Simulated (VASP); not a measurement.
Crystal: CdO.

```
CELL_PARAMETERS angstrom
0.00000 2.36506 2.36506
2.36506 0.00000 2.36506
2.36506 2.36506 0.00000
ATOMIC_POSITIONS crystal
Cd 0.00000 0.00000 0.00000
O 0.50000 0.50000 0.50000
```

Base run:

- Program: VASP 6.6.1
- Functional: RPBE
- Dispersion: D3(BJ)
- Potentials or basis: VASP PAW PBE potentials, release 64 (Cd, O)
- Cutoff: 600 eV
- k mesh: 10 × 10 × 10
- Occupations: fermi-dirac, width 0.05 eV
- Spin: no spin polarisation

Its results: band gap on the k mesh zero (bands 9 and 10 overlap by 0.39 eV); pressure -11.9 GPa.

Problem. The run is repeated on the same cell with these changes: functional from RPBE to PBE. What comes out?

Solution. Band gap on the k mesh zero (bands 9 and 10 overlap by 0.46 eV); pressure 0.8 GPa.

Caveats: semilocal functionals underestimate gaps, so a narrow gap can read as zero; the cell stands under tension (at least some runs); the PAW data sets were made with another functional, which shifts forces and pressure a little (at least some runs).

Wall times with 2 atoms in the input: RPBE+D3(BJ) single point, 20 s on one MPI rank of AMD EPYC 9R14 (Zen 4); PBE+D3(BJ) single point, 32 s on one MPI rank of AMD EPYC 7R43 (Zen 3). Launch command: `mpirun -np 1 vasp_std > vasp.out`. This isn't a like-for-like benchmark. The hosts were shared with other jobs, which can slow a run.
